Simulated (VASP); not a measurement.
A run of VASP 6.6.1 is set up as follows.

File INCAR:

```
  ALGO = Normal
  AMIX = 0.1
  AMIX_MAG = 0.4
  BMIX = 1E-4
  BMIX_MAG = 1E-4
  DIPOL = 0.5 0.5 0.378
  EDIFF = 1E-6
  ENCUT = 450
  GGA = PE
  GGA_COMPAT = F
  IDIPOL = 3
  ISIF = 2
  ISMEAR = 0
  ISPIN = 2
  KPAR = 4
  LASPH = T
  LCHARG = T
  LDIPOL = T
  LMAXMIX = 4
  LORBIT = 11
  LREAL = F
  LVACPOTAV = T
  LVHAR = T
  LWAVE = F
  MAGMOM = 0 0 0 0 0 1
  NBANDS = 44
  NELM = 300
  NELMDL = -8
  PREC = Accurate
  SIGMA = 0.1
```

The input KPOINTS:

```
k-points
0
Gamma
  9 9 1
```

POSCAR

```
Ti5H
1.0
    2.9381632084      0.0000000000      0.0000000000
   -1.4690816042      2.5445239789      0.0000000000
    0.0000000000      0.0000000000     26.2117060745
Ti H
5 1
Direct
    0.6666666667      0.3333333333      0.1526035729
    0.3333333333      0.6666666667      0.2413132777
    0.6666666667      0.3333333333      0.3306032017
    0.3333333333      0.6666666667      0.4219530445
    0.6666666667      0.3333333333      0.5040383879
    0.6666666667      0.3333333333      0.6173465408
```

Potentials or basis: VASP PAW PBE potentials, release 64 (Ti_sv, H).

Launch:

```bash
$ cat potpaw_PBE.64/Ti_sv/POTCAR potpaw_PBE.64/H/POTCAR > POTCAR
$ mpirun -np 4 vasp_std > vasp.out
```

(1) What does it give for the net moment?

(2) Estimate the largest force.

(3) What does it give for the site moments?

## Answers

(1) 0.01 μB per cell.

(2) 0.941 eV/Å.

(3) Ti +0.01, -0.01, -0.04, +0.13, -0.53; H +0.31 μB.

Run time: the PBE single point behind this (6 atoms in its input) took 3.1 min of wall time on 4 MPI ranks of Intel Xeon Platinum 8488C (Sapphire Rapids). The host was shared with other jobs.
